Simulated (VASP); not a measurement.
# Zn16O15 (a cell with a defect) (V_O m) in VASP: electric field gradients with PBE

Aim: the electric field gradients of Zn16O15 (a cell with a defect) (V_O m) with PBE.

Program: VASP 6.6.1. These are calculated values, not measurements. Logs are shortened: lines on timing, memory, paths and dates and some standing lists are left out, and cuts for length are marked.

## 1. The cell of the first run

The cell holds a defect, 31 atoms: a = 6.560 Å, b = 6.560 Å, c = 10.588 Å, α = 90.00°, β = 90.00°, γ = 120.00°.

## 2. Electric field gradients, PBE, collinear spin

Input file INCAR:

```
  PREC = Accurate
  ENCUT = 520
  EDIFF = 1E-8
  ISMEAR = 0
  SIGMA = 0.01
  LREAL = False
  LASPH = True
  NELM = 200
  ALGO = Normal
  ISIF = 2
  LWAVE = False
  LCHARG = False
  ISPIN = 2
  MAGMOM = 0 0 0 0.02 0.02 0 0 0.02 0 0 0 0 0 0 0 0.02 0.04 0.04 0.01 0.03 0.04 0 0.03 0.11 0 0 0 0.04 0.03 0.01 0.04
  LORBIT = 11
  NUPDOWN = 1.0
  GGA = PE
  LEFG = True
  NELECT = 281.0
  NBANDS = 166
  GGA_COMPAT = False
```

Input file KPOINTS:

```
Automatic mesh
0
Gamma
  1 1 1
  0.25 0.25 0.25
```

Input file POSCAR:

```
Zn16O15
1.0
    6.5598299833      0.0000000000      0.0000000000
   -3.2799149917      5.6809794101      0.0000000000
    0.0000000000      0.0000000000     10.5880969590
Zn O
16 15
Direct
    0.3333333333      0.1666666667      0.2503066000
    0.1666666667      0.3333333333      0.0003066000
    0.3333333333      0.1666666667      0.7503066000
    0.1666666667      0.3333333333      0.5003066000
    0.3333333333      0.6666666667      0.2503066000
    0.1666666667      0.8333333333      0.0003066000
    0.3333333333      0.6666666667      0.7503066000
    0.1666666667      0.8333333333      0.5003066000
    0.8333333333      0.1666666667      0.2503066000
    0.6666666667      0.3333333333      0.0003066000
    0.8333333333      0.1666666667      0.7503066000
    0.6666666667      0.3333333333      0.5003066000
    0.8333333333      0.6666666667      0.2503066000
    0.6666666667      0.8333333333      0.0003066000
    0.8333333333      0.6666666667      0.7503066000
    0.6666666667      0.8333333333      0.5003066000
    0.3333333333      0.1666666667      0.4398484000
    0.1666666667      0.3333333333      0.1898484000
    0.3333333333      0.1666666667      0.9398484000
    0.1666666667      0.3333333333      0.6898484000
    0.1666666667      0.8333333333      0.1898484000
    0.3333333333      0.6666666667      0.9398484000
    0.1666666667      0.8333333333      0.6898484000
    0.8333333333      0.1666666667      0.4398484000
    0.6666666667      0.3333333333      0.1898484000
    0.8333333333      0.1666666667      0.9398484000
    0.6666666667      0.3333333333      0.6898484000
    0.8333333333      0.6666666667      0.4398484000
    0.6666666667      0.8333333333      0.1898484000
    0.8333333333      0.6666666667      0.9398484000
    0.6666666667      0.8333333333      0.6898484000
```

Potentials or basis: VASP PAW PBE potentials, release 64 (Zn, O).

Command:

```sh
$ cat potpaw_PBE.64/Zn/POTCAR potpaw_PBE.64/O/POTCAR > POTCAR
$ mpirun -np 1 vasp_std > vasp.out
```

OUTCAR:

```text
PREC = Accurate
   ENCUT = 520
   EDIFF = 1E-8
   ISMEAR = 0
   LREAL = False
   LASPH = True
   NELM = 200
   ISIF = 2
   ISPIN = 2
   LORBIT = 11
   NUPDOWN = 1.0
   GGA = PE
   NELECT = 281.0

 ion  position               nearest neighbor table
   1  0.333  0.167  0.250-  18 2.00  25 2.00  21 2.00  17 2.01
   2  0.167  0.333  0.000-  19 2.00  26 2.00  22 2.00  18 2.01
   3  0.333  0.167  0.750-  20 2.00  27 2.00  23 2.00  19 2.01
   4  0.167  0.333  0.500-  17 2.00  24 2.00  20 2.01
   5  0.333  0.667  0.250-  21 2.00  29 2.00  18 2.00
   6  0.167  0.833  0.000-  22 2.00  30 2.00  19 2.00  21 2.01
   7  0.333  0.667  0.750-  23 2.00  31 2.00  20 2.00  22 2.01
   8  0.167  0.833  0.500-  28 2.00  17 2.00  23 2.01
   9  0.833  0.167  0.250-  25 2.00  18 2.00  29 2.00  24 2.01
  10  0.667  0.333  0.000-  26 2.00  19 2.00  30 2.00  25 2.01
  11  0.833  0.167  0.750-  27 2.00  20 2.00  31 2.00  26 2.01
  12  0.667  0.333  0.500-  24 2.00  17 2.00  28 2.00  27 2.01
  13  0.833  0.667  0.250-  29 2.00  21 2.00  25 2.00  28 2.01
  14  0.667  0.833  0.000-  30 2.00  22 2.00  26 2.00  29 2.01
  15  0.833  0.667  0.750-  31 2.00  23 2.00  27 2.00  30 2.01
  16  0.667  0.833  0.500-  28 2.00  24 2.00  31 2.01
  17  0.333  0.167  0.440-   4 2.00  12 2.00   8 2.00   1 2.01
  18  0.167  0.333  0.190-   1 2.00   9 2.00   5 2.00   2 2.01
  19  0.333  0.167  0.940-   2 2.00  10 2.00   6 2.00   3 2.01
  20  0.167  0.333  0.690-   3 2.00  11 2.00   7 2.00   4 2.01
  21  0.167  0.833  0.190-   5 2.00  13 2.00   1 2.00   6 2.01
  22  0.333  0.667  0.940-   6 2.00  14 2.00   2 2.00   7 2.01
  23  0.167  0.833  0.690-   7 2.00  15 2.00   3 2.00   8 2.01
  24  0.833  0.167  0.440-  12 2.00   4 2.00  16 2.00   9 2.01
  25  0.667  0.333  0.190-   9 2.00   1 2.00  13 2.00  10 2.01
  26  0.833  0.167  0.940-  10 2.00   2 2.00  14 2.00  11 2.01
  27  0.667  0.333  0.690-  11 2.00   3 2.00  15 2.00  12 2.01
  28  0.833  0.667  0.440-  16 2.00   8 2.00  12 2.00  13 2.01
  29  0.667  0.833  0.190-  13 2.00   5 2.00   9 2.00  14 2.01
  30  0.833  0.667  0.940-  14 2.00   6 2.00  10 2.00  15 2.01
  31  0.667  0.833  0.690-  15 2.00   7 2.00  11 2.00  16 2.01

  LATTYP: Found a hexagonal cell.
 ALAT       =     6.5598299833
 C/A-ratio  =     1.6140810030

  Lattice vectors:

 A1 = (   6.5598299833,   0.0000000000,   0.0000000000)
 A2 = (  -3.2799149917,   5.6809794101,   0.0000000000)
 A3 = (   0.0000000000,   0.0000000000,  10.5880969590)

Analysis of symmetry for initial positions (statically):
=====================================================================
 Subroutine PRICEL returns:
 Original cell was already a primitive cell.

 Routine SETGRP: Setting up the symmetry group for a
 hexagonal supercell.

 Subroutine GETGRP returns: Found  6 space group operations
 (whereof  6 operations were pure point group operations)
 out of a pool of 24 trial point group operations.

The static configuration has the point symmetry C_3v.

Analysis of symmetry for dynamics (positions and initial velocities):
=====================================================================
 Subroutine PRICEL returns:
 Original cell was already a primitive cell.

 Routine SETGRP: Setting up the symmetry group for a
 hexagonal supercell.

 Subroutine GETGRP returns: Found  6 space group operations
 (whereof  6 operations were pure point group operations)
 out of a pool of 24 trial point group operations.

The dynamic configuration has the point symmetry C_3v.

Analysis of structural, dynamic, and magnetic symmetry:
=====================================================================
 Subroutine PRICEL returns:
 Original cell was already a primitive cell.

 Routine SETGRP: Setting up the symmetry group for a
 hexagonal supercell.

 Subroutine GETGRP returns: Found  1 space group operations
 (whereof  1 operations were pure point group operations)
 out of a pool of 24 trial point group operations.

The overall configuration has the point symmetry C_1 .

[... 180 lines left out ...]
  ext. energy  EPLUGINS =         0.00000000
  ---------------------------------------------------
  free energy    TOTEN  =      -136.64187081 eV

  energy without entropy =     -136.64187081  energy(sigma->0) =     -136.64187081

 E-fermi :   0.5710     XC(G=0): -10.5947

 val. band max:        1.0661016242   @ k =  -0.2500   0.5000   0.2500
 cond. band min:       1.5691695885   @ k =   0.5000   0.2500   0.2500
 fundamental gap:      0.5030679644
 Fermi energy:         1.1560242641

 spin component 1

 k-point     1 :       0.2500    0.2500    0.2500
  band No.  band energies     occupation
      1     -17.0391      1.00000
      2     -16.9050      1.00000
      3     -16.7930      1.00000
      4     -16.7161      1.00000
      5     -16.6267      1.00000
      6     -16.5806      1.00000
[... 919 lines left out ...]
    151       6.8561      0.00000
    152       6.9680      0.00000
 Fermi energy:         0.5710131941

 spin component 2

 k-point     1 :       0.2500    0.2500    0.2500
  band No.  band energies     occupation
      1     -16.9621      1.00000
      2     -16.8232      1.00000
      3     -16.7137      1.00000
      4     -16.6696      1.00000
      5     -16.5707      1.00000
      6     -16.5322      1.00000
[... 919 lines left out ...]
    151       6.9371      0.00000
    152       7.0278      0.00000
 [bands above 152 left out]

------------------------ aborting loop because EDIFF is reached ----------------------------------------

  FORCE on cell =-STRESS in cart. coord.  units (eV):
  Direction    XX          YY          ZZ          XY          YZ          ZX
  --------------------------------------------------------------------------------------
  -------------------------------------------------------------------------------------
  Total       -8.7256185     -8.7263859     -6.3512181     -0.0006639      0.0000000      0.0000002
  in kB      -35.4301586    -35.4332743    -25.7889641     -0.0026956      0.0000000      0.0000010
  external PRESSURE =     -32.2174657 kB  Pullay stress =       0.0000000 kB

 VOLUME and BASIS-vectors are now :
 -----------------------------------------------------------------------------
  energy-cutoff  :      520.00
  volume of cell :      394.58
      direct lattice vectors                 reciprocal lattice vectors
     6.559829983  0.000000000  0.000000000     0.152442975  0.088012993  0.000000000
    -3.279914992  5.680979410  0.000000000     0.000000000  0.176025986  0.000000000
     0.000000000  0.000000000 10.588096959     0.000000000  0.000000000  0.094445678

 POSITION                                       TOTAL-FORCE (eV/Angst)
 -----------------------------------------------------------------------------------
      1.63996      0.94683      2.65027         0.133971      0.077350     -0.359951
      0.00000      1.89366      0.00325         0.000002      0.015327     -0.322604
      1.63996      0.94683      7.94432         0.155036      0.089512      0.207188
      0.00000      1.89366      5.29729         0.000002     -0.358611      0.383117
     -0.00000      3.78732      2.65027        -0.000002      0.000001     -0.618840
     -1.63996      4.73415      0.00325         0.013276     -0.007665     -0.322604
[... 23 lines left out ...]
      3.27991      3.78732      9.95121         0.000001      0.063462      0.033039
      1.63996      4.73415      7.30418        -0.124301     -0.071765     -0.576059
 -----------------------------------------------------------------------------------
    total drift:                                0.000002      0.000002     -0.009332

  FREE ENERGIE OF THE ION-ELECTRON SYSTEM (eV)
  ---------------------------------------------------
  free  energy   TOTEN  =      -136.6418708111 eV

  energy  without entropy=     -136.6418708111  energy(sigma->0) =     -136.64187081

 Electric field gradients (V/A^2)
---------------------------------------------------------------------
 ion       V_xx      V_yy      V_zz      V_xy      V_xz      V_yz
---------------------------------------------------------------------
   1      -3.674    -1.848     5.521    -1.580     1.480     0.854
   2      -5.240    -4.901    10.140     0.001     0.000    -1.669
   3       0.596     2.469    -3.065    -1.620     0.929     0.536
   4     -40.022    69.944   -29.922     0.001    -0.000   -46.674
   5     -48.069   -48.068    96.137     0.001    -0.000     0.000
   6      -4.986    -5.154    10.140    -0.145    -1.445     0.834
[... 23 lines left out ...]
  30       3.547     2.229    -5.775    -0.002    -0.000     0.251
  31      -0.667    -4.742     5.409     3.525    11.107     6.413
---------------------------------------------------------------------

 Electric field gradients after diagonalization (V/A^2)
 (convention: |V_zz| > |V_xx| > |V_yy|)
----------------------------------------------------------------------
 ion       V_xx      V_yy      V_zz     asymmetry (V_yy - V_xx)/ V_zz
----------------------------------------------------------------------
   1      -4.866    -0.936     5.803       0.677
   2      -5.240    -5.084    10.323       0.015
   3       3.404     0.033    -3.437       0.981
   4     -48.339   -40.022    88.361       0.094
   5     -48.070   -48.068    96.137       0.000
   6      -5.238    -5.085    10.323       0.015
[... 23 lines left out ...]
  30       3.547     2.237    -5.783       0.227
  31      -9.596    -6.776    16.372       0.172
----------------------------------------------------------------------

           NMR quadrupolar parameters

 Cq : quadrupolar parameter    Cq=e*Q*V_zz/h
 eta: asymmetry parameters     (V_yy - V_xx)/ V_zz
 Q  : nuclear electric quadrupole moment in mb (millibarn)
----------------------------------------------------------------------
 ion       Cq(MHz)       eta       Q (mb)
----------------------------------------------------------------------
   1       0.014       0.677       1.000
   2       0.025       0.015       1.000
   3      -0.008       0.981       1.000
   4       0.214       0.094       1.000
   5       0.232       0.000       1.000
   6       0.025       0.015       1.000
[... 23 lines left out ...]
  30      -0.014       0.227       1.000
  31       0.040       0.172       1.000
----------------------------------------------------------------------

 total charge

# of ion       s       p       d       tot
------------------------------------------
    1        0.447   0.452   9.889  10.788
    2        0.447   0.450   9.887  10.784
    3        0.446   0.449   9.887  10.782
    4        0.461   0.386   9.839  10.686
    5        0.474   0.393   9.836  10.703
    6        0.447   0.450   9.887  10.784
[... 23 lines left out ...]
   30        1.553   3.420   0.000   4.973
   31        1.556   3.412   0.000   4.968
--------------------------------------------------
tot         30.535  58.202 158.004 246.741

 magnetization (x)

# of ion       s       p       d       tot
------------------------------------------
    1       -0.001  -0.001   0.001  -0.001
    2       -0.000   0.001   0.003   0.004
    3       -0.000   0.001   0.003   0.004
    4        0.015   0.029   0.010   0.054
    5        0.011   0.025   0.009   0.046
    6       -0.000   0.001   0.003   0.004
[... 23 lines left out ...]
   30        0.000   0.006   0.000   0.006
   31        0.001   0.027   0.000   0.028
--------------------------------------------------
tot          0.062   0.456   0.064   0.582
```

It took 36 min on 1 thread of Intel Xeon Platinum 8559C (Emerald Rapids), shared host; peak memory 0.95 GiB.

Results:

```yaml
Free_energy: -136.6419 eV
Largest_force: 0.662 eV/Å
Net_moment: 1.00 μB per cell
Site_moments: Zn -0.00, +0.00, +0.05; O +0.05, +0.03, +0.01, +0.00 μB
Valence_electrons_inside_the_program's_atomic_spheres: Zn 10.79, 10.78, 10.69, 10.70; O 4.97
```

Forces in eV/Å, atoms in the order of the input:
```
Zn   0.134  0.077 -0.360
Zn   0.000  0.015 -0.323
Zn   0.155  0.090  0.207
Zn   0.000 -0.359  0.383
Zn   0.000  0.000 -0.619
Zn   0.013 -0.008 -0.323
Zn   0.000  0.000  0.276
Zn  -0.311  0.179  0.383
Zn  -0.134  0.077 -0.360
Zn   0.000  0.000 -0.159
Zn  -0.155  0.090  0.207
Zn   0.000  0.000  0.280
Zn   0.000 -0.155 -0.360
Zn  -0.013 -0.008 -0.323
Zn   0.000 -0.179  0.207
Zn   0.311  0.179  0.383
O   -0.064 -0.037  0.055
O    0.000  0.266  0.606
O   -0.055 -0.032  0.033
O    0.000  0.144 -0.576
O    0.231 -0.133  0.606
O    0.000  0.000  0.042
O    0.124 -0.072 -0.576
O    0.064 -0.037  0.055
O    0.000  0.000  0.274
O    0.055 -0.032  0.033
O    0.000  0.000 -0.171
O    0.000  0.074  0.055
O   -0.231 -0.133  0.606
O    0.000  0.063  0.033
O   -0.124 -0.072 -0.576
```

Electric field gradients, principal values (V/Å²):
| atom | least | middle | greatest (by size) |
| --- | --- | --- | --- |
| 1 Zn | -0.936 | -4.866 | 5.803 |
| 2 Zn | -5.084 | -5.240 | 10.323 |
| 3 Zn | 0.033 | 3.404 | -3.437 |
| 4 Zn | -40.022 | -48.339 | 88.361 |
| 5 Zn | -48.068 | -48.070 | 96.137 |
| 6 Zn | -5.085 | -5.238 | 10.323 |
| 7 Zn | 0.518 | 0.520 | -1.038 |
| 8 Zn | -40.021 | -48.339 | 88.360 |
| 9 Zn | -0.935 | -4.868 | 5.803 |
| 10 Zn | -1.624 | -1.625 | 3.249 |
| 11 Zn | 0.031 | 3.406 | -3.437 |
| 12 Zn | 2.546 | 2.548 | -5.093 |
| 13 Zn | -0.936 | -4.866 | 5.803 |
| 14 Zn | -5.084 | -5.240 | 10.323 |
| 15 Zn | 0.033 | 3.404 | -3.437 |
| 16 Zn | -40.022 | -48.339 | 88.361 |
| 17 O | -3.389 | -24.233 | 27.622 |
| 18 O | -5.731 | -13.279 | 19.010 |
| 19 O | 2.237 | 3.547 | -5.783 |
| 20 O | -6.776 | -9.596 | 16.372 |
| 21 O | -5.735 | -13.278 | 19.013 |
| 22 O | 2.993 | 2.998 | -5.991 |
| 23 O | -6.780 | -9.593 | 16.373 |
| 24 O | -3.386 | -24.233 | 27.619 |
| 25 O | 5.258 | 5.264 | -10.522 |
| 26 O | 2.241 | 3.542 | -5.783 |
| 27 O | 4.091 | 4.096 | -8.187 |
| 28 O | -3.389 | -24.233 | 27.622 |
| 29 O | -5.731 | -13.279 | 19.010 |
| 30 O | 2.237 | 3.547 | -5.783 |
| 31 O | -6.776 | -9.596 | 16.372 |

Caveat: the k points lie up to 1.11 Å⁻¹ apart; the cell carries a net charge on a neutralising background, which shifts energy and pressure; the cell is charged against a uniform background, so pressure and absolute levels hang on convention; without QUAD_EFG the Cq values of the log hold for a quadrupole moment of 1 mb, not for the nuclei; the total moment is fixed, so each spin has its own Fermi level.
